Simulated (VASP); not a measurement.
Set up this calculation in VASP 6.6.1, as the native input.

| Quantity | Value |
| --- | --- |
| Task | single point |
| Functional | PBE |
| Potentials or basis | VASP PAW PBE potentials, release 64 (Ta_pv) |
| Cutoff | 500 eV |
| k mesh | 18 × 18 × 18 |
| Occupations | gaussian, width 0.1 eV |
| Spin | no spin polarisation |
| Dipole correction | no |
| Further INCAR settings | ALGO = Normal; EDIFF = 1e-06; NBANDS = 12 |

The structure of Ta lies in POSCAR:

```
Ta
1.0
   -1.6594715846      1.6594715846      1.6594715846
    1.6594715846     -1.6594715846      1.6594715846
    1.6594715846      1.6594715846     -1.6594715846
Ta
1
Direct
    0.0000000000      0.0000000000      0.0000000000
```

The input as run:

INCAR

```
  PREC = Accurate
  ENCUT = 500
  EDIFF = 1E-6
  ISMEAR = 0
  SIGMA = 0.1
  LREAL = False
  LASPH = True
  NELM = 120
  ALGO = Normal
  ISIF = 2
  LWAVE = False
  LCHARG = False
  GGA = PE
  NBANDS = 12
  GGA_COMPAT = False
```

KPOINTS

```
regular mesh
0
Gamma
  18 18 18
```

Potentials or basis: VASP PAW PBE potentials, release 64 (Ta_pv).

Launch:

```console
$ cat potpaw_PBE.64/Ta_pv/POTCAR > POTCAR
$ mpirun -np 1 vasp_std > vasp.out
```

Results of the run:

The pressure is 0.1 GPa and the band gap on the k mesh is zero (an odd number of electrons rules out a gap without spin polarisation).

Caveat: spin-orbit coupling is left out, which moves the levels of the heavy elements.

Run time: 38 s on 1 thread of Intel Xeon 8259CL, with other jobs on the host, peak memory 0.17 GiB.
